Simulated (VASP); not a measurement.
# Ti (I4/mmm) in VASP: a series of runs, part 2 of 2

VASP 6.6.1. Earlier steps stand in the parts before.

## Step 4: Single point, r2SCAN (strain +0.000 along x and y, +0.050 along z)

Contents of POSCAR:

```
Ti
1.0
   -1.6410000000      1.6410000000      1.7230500000
    1.6410000000     -1.6410000000      1.7230500000
    1.6410000000      1.6410000000     -1.7230500000
Ti
1
Direct
    0.0000000000      0.0000000000      0.0000000000
```

Contents of INCAR.step1:

```
SYSTEM = Ti
PREC     = Accurate       ! precision mode
ENCUT    = 520            ! plane-wave cutoff, eV
ISMEAR   = 0              ! smearing method
SIGMA    = 0.15           ! smearing width, eV
LREAL    = .False.        ! projectors in reciprocal space
LASPH    = .True.         ! aspherical terms in the spheres
NELM     = 100            ! most SCF steps
NBANDS   = 12             ! bands
GGA      = PE             ! functional
ALGO     = Normal         ! electronic algorithm
EDIFF    = 1E-4           ! SCF threshold, eV
LWAVE    = .True.         ! write WAVECAR
LCHARG   = .False.        ! write CHGCAR
```

Contents of INCAR.step2:

```
SYSTEM = Ti
PREC     = Accurate       ! precision mode
ENCUT    = 520            ! plane-wave cutoff, eV
EDIFF    = 1E-6           ! SCF threshold, eV
ISMEAR   = 0              ! smearing method
SIGMA    = 0.15           ! smearing width, eV
LREAL    = .False.        ! projectors in reciprocal space
LASPH    = .True.         ! aspherical terms in the spheres
NELM     = 100            ! most SCF steps
ALGO     = Normal         ! electronic algorithm
ISIF     = 2              ! what is computed and relaxed
LWAVE    = .False.        ! write WAVECAR
LCHARG   = .False.        ! write CHGCAR
METAGGA  = R2SCAN         ! meta-GGA
LMIXTAU  = .True.       
NBANDS   = 12             ! bands
ISTART   = 1
```

Contents of KPOINTS:

```
Automatic mesh
0
Gamma
  20 20 20
  0 0 0
```

Potentials or basis: VASP PAW PBE potentials, release 64 (Ti_sv).

Command:

```
$ cat potpaw_PBE.64/Ti_sv/POTCAR > POTCAR
$ cp INCAR.step1 INCAR
$ mpirun -np 1 vasp_std > vasp.out
$ cp INCAR.step2 INCAR
$ mpirun -np 1 vasp_std > vasp.out
```

OUTCAR:

```text
SYSTEM = Ti
   PREC = Accurate
   ENCUT = 520
   EDIFF = 1E-6
   ISMEAR = 0
   LREAL = .False.
   LASPH = .True.
   NELM = 100
   ISIF = 2
   METAGGA = R2SCAN
   ISTART = 1

 ion  position               nearest neighbor table
   1  0.000  0.000  0.000-

  LATTYP: Found a body centered tetragonal cell.
 ALAT       =     3.2820000000
 C/A-ratio  =     1.0500000000

  Lattice vectors:

 A1 = (  -1.6410000000,   1.6410000000,   1.7230500000)
 A2 = (   1.6410000000,  -1.6410000000,   1.7230500000)
 A3 = (   1.6410000000,   1.6410000000,  -1.7230500000)

Analysis of symmetry for initial positions (statically):
=====================================================================
 Subroutine PRICEL returns:
 Original cell was already a primitive cell.

 Routine SETGRP: Setting up the symmetry group for a
 body centered tetragonal supercell.

 Subroutine GETGRP returns: Found 16 space group operations
 (whereof 16 operations were pure point group operations)
 out of a pool of 16 trial point group operations.

The static configuration has the point symmetry D_4h.

Analysis of symmetry for dynamics (positions and initial velocities):
=====================================================================
 Subroutine PRICEL returns:
 Original cell was already a primitive cell.

 Routine SETGRP: Setting up the symmetry group for a
 body centered tetragonal supercell.

 Subroutine GETGRP returns: Found 16 space group operations
 (whereof 16 operations were pure point group operations)
 out of a pool of 16 trial point group operations.

The dynamic configuration has the point symmetry D_4h.

 Subroutine INISYM returns: Found 16 space group operations
 (whereof 16 operations are pure point group operations),
 and found     1 'primitive' translations

----------------------------------------------------------------------------------------

                                     Primitive cell

  volume of cell :      18.5599

  direct lattice vectors                    reciprocal lattice vectors
    -1.641000000  1.641000000  1.723050000     0.000000000  0.304692261  0.290183106
     1.641000000 -1.641000000  1.723050000     0.304692261  0.000000000  0.290183106
     1.641000000  1.641000000 -1.723050000     0.304692261  0.304692261  0.000000000

  length of vectors
     2.890443444  2.890443444  2.890443444     0.420765503  0.420765503  0.430899928

  position of ions in fractional coordinates (direct lattice)
     0.000000000  0.000000000  0.000000000

  ion indices of the primitive-cell ions
   primitive index   ion index
                 1           1

----------------------------------------------------------------------------------------

 KPOINTS: Automatic mesh

Automatic generation of k-mesh.
 Grid dimensions read from file:
 generate k-points for:   20   20   20

 Generating k-lattice:

  Cartesian coordinates                     Fractional coordinates (reciprocal lattice)
     0.000000000  0.015234613  0.014509155     0.050000000  0.000000000  0.000000000
     0.015234613  0.000000000  0.014509155     0.000000000  0.050000000  0.000000000
     0.015234613  0.015234613  0.000000000     0.000000000  0.000000000  0.050000000

  Length of vectors
     0.021038275  0.021038275  0.021544996

  Shift w.r.t. Gamma in fractional coordinates (k-lattice)
     0.000000000  0.000000000  0.000000000

 Subroutine IBZKPT returns following result:
 ===========================================

 Found    641 irreducible k-points:

 Following reciprocal coordinates:
            Coordinates               Weight
  0.000000  0.000000  0.000000      1.000000
  0.050000  0.000000 -0.000000      8.000000
  0.100000  0.000000  0.000000      8.000000
  0.150000 -0.000000  0.000000      8.000000
  0.200000  0.000000  0.000000      8.000000
  0.250000  0.000000  0.000000      8.000000
[... 16 lines left out ...]
 -0.400000  0.050000 -0.000000     16.000000
 -0.350000  0.050000  0.000000     16.000000
 [... further k-points ...]
   k-points           NKPTS =    641   k-points in BZ     NKDIM =    641   number of bands    NBANDS=     12
   number of dos      NEDOS =    301   number of ions     NIONS =      1
   total plane-waves  NPLWV =  13824
   dimension x,y,z NGX =    24 NGY =   24 NGZ =   24
   dimension x,y,z NGXF=    48 NGYF=   48 NGZF=   48
   ions per type =               1
   NGX,Y,Z   is equivalent  to a cutoff of  13.80, 13.80, 13.80 a.u.
   NGXF,Y,Z  is equivalent  to a cutoff of  27.61, 27.61, 27.61 a.u.
 SYSTEM =  Ti
   PREC   = accura    normal or accurate (medium, high low for compatibility)
   ISTART =      1    job   : 0-new  1-cont  2-samecut
   ICHARG =      0    charge: 1-file 2-atom 10-const
   ISPIN  =      1    spin polarized calculation?
   LNONCOLLINEAR =      F non collinear calculations
   LSORBIT =      F    spin-orbit coupling
   LASPH  =      T    aspherical Exc in radial PAW
   ENCUT  =  520.0 eV  38.22 Ry    6.18 a.u.   5.37  5.37  5.37*2*pi/ulx,y,z
   NELM   =    100;   NELMIN=  2; NELMDL=  0     # of ELM steps
   EDIFF  = 0.1E-05   stopping-criterion for ELM
   LREAL  =      F    real-space projection
   EDIFFG = 0.1E-04   stopping-criterion for IOM
   NSW    =      0    number of steps for IOM
   IBRION =     -1    ionic relax: 0-MD 1-quasi-New 2-CG
   NFREE  =      0    steps in history (QN), initial steepest desc. (CG)
   ISIF   =      2    stress and relaxation
   ISYM   =      2    0-nonsym 1-usesym 2-fastsym
   POTIM  = 0.5000    time-step for ionic-motion
   TEBEG  =    0.0;   TEEND  =   0.0 temperature during run
   PSTRESS=    0.0 pullay stress
   NELECT =      12.0000    total number of electrons
   NUPDOWN=      -1.0000    fix difference up-down
   EMIN   =  10.00;   EMAX   =-10.00  energy-range for DOS
   EFERMI =   0.00;   METHOD = LEGACY
   ISMEAR =     0;   SIGMA  =   0.15  broadening in eV -4-tet -1-fermi 0-gaus
   EFERMI_NEDOS =   21; number of points for ismear=-14 and -15
   IALGO  =     38    algorithm
   IMIX   =      4    mixing-type and parameters
     AMIX     =   0.40;   BMIX     =  1.00
     AMIX_MAG =   1.60;   BMIX_MAG =  1.00
  volume/ion in A,a.u.               =      18.56       125.25
  Fermi-wavevector in a.u.,A,eV,Ry     =   1.415610  2.675115 27.265411  2.003951
  Thomas-Fermi vector in A             =   2.537030
   LORBIT       =      0    0 simple, 1 ext, 2 COOP (PROOUT), +10 PAW based schemes
   METAGGA = R2SCAN    functional components
   LHFCALC =     F    Hartree Fock is set to
   AEXX    =    0.0000 exact exchange contribution
   IVDW    =     0    specifies the selected vdW correction
   LEPSILON=     F    determine dielectric tensor
   LRPA    =     F    only Hartree local field effects (RPA)
 non-spin polarized calculation
 Gauss-broadening in eV      SIGMA  =   0.15
  energy-cutoff  :      520.00
  volume of cell :       18.56
 maximum number of plane-waves:       516
 NGX is ok and might be reduce to    24

 number of electron      12.0000000 magnetization

 Free energy of the ion-electron system (eV)
  ---------------------------------------------------
  ext. energy  EPLUGINS =         0.00000000
  ---------------------------------------------------
  free energy    TOTEN  =       -12.80088006 eV

  energy without entropy =      -12.77287008  energy(sigma->0) =      -12.78687507

 E-fermi :   7.4488     XC(G=0): -12.0655

 val. band max:        7.4445418505   @ k =   0.5000   0.2000   0.0000
 cond. band min:       7.4489220390   @ k =   0.2000   0.1000   0.1000
 fundamental gap:      0.0043801885
 Fermi energy:         7.4487601185

 k-point     1 :       0.0000    0.0000    0.0000
  band No.  band energies     occupation
      1     -51.6277      2.00000
      2     -26.4994      2.00000
      3     -26.4994      2.00000
      4     -26.4942      2.00000
      5       1.2456      2.00000
      6       8.4054      0.00000
      7       8.4054      0.00000
      8       8.7528      0.00000
      9       9.9332      0.00000
     10      10.3286      0.00000
     11      24.4989      0.00000
     12      25.3649      0.00000
[... 331 lines left out ...]
 k-point    24 :      -0.3500    0.0500    0.0000
  band No.  band energies     occupation
      1     -51.5517      2.00000
      2     -26.9106      2.00000
      3     -26.6230      2.00000
      4     -26.5029      2.00000
      5       4.1045      2.00000
      6       7.5957      0.16607
      7       7.6181      0.11031
      8       9.8142      0.00000
      9      10.4017      0.00000
     10      10.6051      0.00000
     11      18.6574      0.00000
     12      22.1959      0.00000

 [... further k-points ...]

------------------------ aborting loop because EDIFF is reached ----------------------------------------

  FORCE on cell =-STRESS in cart. coord.  units (eV):
  Direction    XX          YY          ZZ          XY          YZ          ZX
  --------------------------------------------------------------------------------------
  -------------------------------------------------------------------------------------
  Total       -0.8934512     -0.8934512     -0.6757372      0.0000000     -0.0000000      0.0000000
  in kB      -77.1269903    -77.1269903    -58.3328701      0.0000000     -0.0000000      0.0000000
  external PRESSURE =     -70.8622836 kB  Pullay stress =       0.0000000 kB

 VOLUME and BASIS-vectors are now :
 -----------------------------------------------------------------------------
  energy-cutoff  :      520.00
  volume of cell :       18.56
      direct lattice vectors                 reciprocal lattice vectors
    -1.641000000  1.641000000  1.723050000     0.000000000  0.304692261  0.290183106
     1.641000000 -1.641000000  1.723050000     0.304692261  0.000000000  0.290183106
     1.641000000  1.641000000 -1.723050000     0.304692261  0.304692261  0.000000000

 POSITION                                       TOTAL-FORCE (eV/Angst)
 -----------------------------------------------------------------------------------
      0.00000      0.00000      0.00000        -0.000000      0.000000      0.000000
 -----------------------------------------------------------------------------------
    total drift:                               -0.000000      0.000000      0.000000

  FREE ENERGIE OF THE ION-ELECTRON SYSTEM (eV)
  ---------------------------------------------------
  free  energy   TOTEN  =       -12.8008800594 eV

  energy  without entropy=      -12.7728700783  energy(sigma->0) =      -12.78687507
```

It took 13 min on 1 thread of AMD EPYC 7R43 (Zen 3), shared host; peak memory 0.22 GiB.

What came out:

| Property | Result |
| --- | --- |
| Free energy | -12.8009 eV |
| Pressure | -7.1 GPa |
| Band gap on the k mesh | zero (bands 6 and 7 overlap by 1.65 eV) |

Stress tensor (GPa, compression positive):
```
-7.71  0.00  0.00
 0.00 -7.71  0.00
 0.00  0.00 -5.83
```

Caveat: the cell differs from its parent crystal (strain +0.000 along x and y, +0.050 along z); the cell stands under tension; the PAW data sets were made with another functional, which shifts forces and pressure a little.

## Step 5: Single point, r2SCAN (strain +0.000 along x and y, -0.050 along z)

Contents of POSCAR:

```
Ti
1.0
   -1.6410000000      1.6410000000      1.5589500000
    1.6410000000     -1.6410000000      1.5589500000
    1.6410000000      1.6410000000     -1.5589500000
Ti
1
Direct
    0.0000000000      0.0000000000      0.0000000000
```

Contents of INCAR.step1:

```
PREC = Accurate
ENCUT = 520
ISMEAR = 0
SIGMA = 0.15
LREAL = False
LASPH = True
NELM = 60
NBANDS = 12
GGA = PE
ALGO = Normal
EDIFF = 1E-4
LWAVE = True
LCHARG = False
```

Contents of INCAR.step2:

```
PREC = Accurate
ENCUT = 520
EDIFF = 1E-7
ISMEAR = 0
SIGMA = 0.15
LREAL = False
LASPH = True
NELM = 60
ALGO = Normal
ISIF = 2
LWAVE = False
LCHARG = False
METAGGA = R2SCAN
LMIXTAU = True
NBANDS = 12
ISTART = 1
```

Contents of KPOINTS:

```
regular mesh
0
Gamma
  20 20 20
```

Potentials or basis: VASP PAW PBE potentials, release 64 (Ti_sv).

Command:

```
$ cat potpaw_PBE.64/Ti_sv/POTCAR > POTCAR
$ cp INCAR.step1 INCAR
$ mpirun -np 1 vasp_std > vasp.out
$ cp INCAR.step2 INCAR
$ mpirun -np 1 vasp_std > vasp.out
```

OUTCAR:

```text
PREC = Accurate
   ENCUT = 520
   EDIFF = 1E-7
   ISMEAR = 0
   LREAL = False
   LASPH = True
   NELM = 60
   ISIF = 2
   METAGGA = R2SCAN
   ISTART = 1

 ion  position               nearest neighbor table
   1  0.000  0.000  0.000-

  LATTYP: Found a body centered tetragonal cell.
 ALAT       =     3.2820000000
 C/A-ratio  =     0.9500000000

  Lattice vectors:

 A1 = (  -1.6410000000,   1.6410000000,   1.5589500000)
 A2 = (   1.6410000000,  -1.6410000000,   1.5589500000)
 A3 = (   1.6410000000,   1.6410000000,  -1.5589500000)
[... 540 lines left out ...]

 [... further k-points ...]

------------------------ aborting loop because EDIFF is reached ----------------------------------------

  FORCE on cell =-STRESS in cart. coord.  units (eV):
  Direction    XX          YY          ZZ          XY          YZ          ZX
  --------------------------------------------------------------------------------------
  -------------------------------------------------------------------------------------
  Total        0.4327917      0.4327917      0.2012831      0.0000000     -0.0000000      0.0000000
  in kB       41.2933592     41.2933592     19.2047464      0.0000000     -0.0000000      0.0000000
  external PRESSURE =      33.9304882 kB  Pullay stress =       0.0000000 kB

 VOLUME and BASIS-vectors are now :
 -----------------------------------------------------------------------------
  energy-cutoff  :      520.00
  volume of cell :       16.79
      direct lattice vectors                 reciprocal lattice vectors
    -1.641000000  1.641000000  1.558950000     0.000000000  0.304692261  0.320728696
     1.641000000 -1.641000000  1.558950000     0.304692261  0.000000000  0.320728696
     1.641000000  1.641000000 -1.558950000     0.304692261  0.304692261  0.000000000

 POSITION                                       TOTAL-FORCE (eV/Angst)
 -----------------------------------------------------------------------------------
      0.00000      0.00000      0.00000        -0.000000     -0.000000      0.000000
 -----------------------------------------------------------------------------------
    total drift:                               -0.000000      0.000000      0.000000

  FREE ENERGIE OF THE ION-ELECTRON SYSTEM (eV)
  ---------------------------------------------------
  free  energy   TOTEN  =       -12.8246102343 eV

  energy  without entropy=      -12.8007423565  energy(sigma->0) =      -12.81267630
```

Wall time 6.3 min (1 thread of AMD EPYC 9R45 (Zen 5), shared host); peak memory 0.21 GiB.

What came out:

- Free energy: -12.8246 eV
- Pressure: 3.4 GPa
- Band gap on the k mesh: zero (bands 6 and 7 overlap by 1.89 eV)

Levels at points of the mesh, in eV from the Fermi level:
```
           k point  band 3  band 4  band 5  band 6  band 7  band 8  band 9  band 10
(0.00, 0.00, 0.00)  -33.61  -33.61   -6.41    0.89    1.33    1.33    2.74     3.26
(0.50, 0.00, 0.00)  -33.86  -33.63   -2.67   -0.54    1.20    3.08    3.57     4.66
(0.50, 0.50, 0.00)  -33.83  -33.60   -2.68   -0.03    0.81    2.71    3.29     4.63
(0.50, 0.50, 0.50)  -34.16  -34.08   -2.46   -2.34    4.27    4.27    4.33     8.52
```

Caveat: the cell differs from its parent crystal (strain +0.000 along x and y, -0.050 along z); the cell stands under pressure; the PAW data sets were made with another functional, which shifts forces and pressure a little.

## Step 6: Summary

```tsv
cell	gap on the mesh (eV)	pressure (GPa)
a = 2.866 Å, angles 110.1, 110.1, 108.1°, 1 atom	none	-5.0
a = 2.867 Å, angles 108.1, 108.1, 112.1°, 1 atom	none	-4.7
a = 2.890 Å, angles 110.8, 110.8, 106.8°, 1 atom	none	-7.1
a = 2.796 Å, angles 108.1, 108.1, 112.2°, 1 atom	none	3.4
```

Alike in all rows: task single point; level r2SCAN; potentials or basis VASP PAW PBE potentials, release 64 (Ti_sv); no spin polarisation; k mesh 20 × 20 × 20; cutoff (eV) 520; smearing gaussian 0.15 eV.

Caveats: the PAW data sets were made with another functional, which shifts forces and pressure a little; the cell stands under tension (at least some runs); the cell stands under pressure (at least some runs).

Absolute energies hang on the potentials; compare differences alone.
